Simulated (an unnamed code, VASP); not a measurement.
**ZrS2: VASP beside the unnamed code**

File INCAR:

```
SYSTEM = ZrS2
  PREC = Accurate
  ENCUT = 500
  EDIFF = 1E-6
  ISMEAR = 0
  SIGMA = 0.05
  LREAL = .FALSE.
  LASPH = .TRUE.
  NELM = 120
  ALGO = Normal
  ISIF = 2
  LWAVE = .FALSE.
  LCHARG = .FALSE.
  GGA = PE
  IVDW = 12
  NBANDS = 60
  GGA_COMPAT = .FALSE.
```

Contents of KPOINTS:

```
regular mesh
0
G
  7 5 2
  0 0 0
```

File POSCAR:

```
ZrS2
1.0
    1.8177468622     -3.1484299206      0.0000000000
    0.0000000000      0.0000000000     -5.7220639572
   11.1336995310      5.9033061012     -4.2915479679
Zr S
4 8
Direct
    0.4843750000     -0.0937500000      0.1250000000
   -0.0468750000     -0.2812500000      0.3750000000
    0.4218750000     -0.4687500000      0.6250000000
   -0.1093750000     -0.6562500000      0.8750000000
    0.3802083333      0.0260313549      0.9583333333
   -0.0260416667      0.5885313549      0.2083333333
    0.4427083333      0.4010313549      0.4583333333
   -0.0885416667      0.2135313549      0.7083333333
    0.9947916667      0.2239686451      0.0416666667
    0.4635416667      0.0364686451      0.2916666667
   -0.0677083333     -0.1510313549      0.5416666667
    0.4010416667     -0.3385313549      0.7916666667
```

Input for the unnamed code:

```yaml
crystal:
  lattice:
    - [1.8177468622, -3.1484299206, 0.0]
    - [0.0, 0.0, -5.7220639572]
    - [11.133699531, 5.9033061012, -4.2915479679]
  atoms:
    - { symbol: Zr, position: [0.484375, -0.09375, 0.125] }
    - { symbol: Zr, position: [-0.046875, -0.28125, 0.375] }
    - { symbol: Zr, position: [0.421875, -0.46875, 0.625] }
    - { symbol: Zr, position: [-0.109375, -0.65625, 0.875] }
    - { symbol: S, position: [0.3802083333, 0.0260313549, 0.9583333333] }
    - { symbol: S, position: [-0.0260416667, 0.5885313549, 0.2083333333] }
    - { symbol: S, position: [0.4427083333, 0.4010313549, 0.4583333333] }
    - { symbol: S, position: [-0.0885416667, 0.2135313549, 0.7083333333] }
    - { symbol: S, position: [0.9947916667, 0.2239686451, 0.0416666667] }
    - { symbol: S, position: [0.4635416667, 0.0364686451, 0.2916666667] }
    - { symbol: S, position: [-0.0677083333, -0.1510313549, 0.5416666667] }
    - { symbol: S, position: [0.4010416667, -0.3385313549, 0.7916666667] }
basis:
  ecutwfc: 420
kpoints:
  mp_grid: { grid: [7, 5, 2] }
hamiltonian:
  xc: pbe
  dispersion: d3bj
scf:
  occupations: { method: gaussian, width: 0.05 }
output:
  forces: true
  stress: true
  eigenvalues: true
```

Alike in both runs: task single point; functional PBE; dispersion D3(BJ); k mesh 7 × 5 × 2; occupations gaussian, width 0.05 eV; no spin polarisation.

|  | VASP | unnamed code |
| --- | --- | --- |
| version | VASP 6.6.1 | unnamed code |
| potentials or method | VASP PAW PBE potentials, release 64 (Zr_sv, S) | scalar-relativistic, plane waves, PAW |
| plane-wave cutoff (eV) | 500 | 420 |
| valence electrons in the cell | 96 | 96 |

VASP gave:

| Property | Result |
| --- | --- |
| gap on the k mesh at the Fermi level (eV) | 0.46 |
| least direct gap on the mesh (eV) | 0.67 |
| pressure (GPa) | 7.5 |
| traceless stress, the component that is largest in VASP (GPa) | 6.16 |
| rms of the force components (eV/Å) | 2.215 |

**Question.** Which values does the unnamed code return?

**Answer.** gap on the k mesh at the Fermi level (eV): 0.45; least direct gap on the mesh (eV): 0.66; pressure (GPa): 7.6; traceless stress, the component that is largest in VASP (GPa): 6.16; rms of the force components (eV/Å): 2.219.

Atom by atom the forces differ by 0.009 eV/Å (rms over components).

Time and hardware:

|  | VASP | unnamed code |
| --- | --- | --- |
| wall time | not given | 18 s |
| run on | 1 core | 2 threads |
| processor | Intel Xeon 8259CL | Arm Neoverse V2 |
| launch command | `mpirun -np 1 vasp_std > vasp.out` | `dft run input.yaml --threads 2 --pin off --max-ram 4096MiB --backend cpu --events-out ev --progress --plain --runs-dir out` |

Each run was timed once on a host shared with other jobs, which can slow it. A time includes anything else that the run computed. The unnamed code was a development build. These times show the scale of the cost.
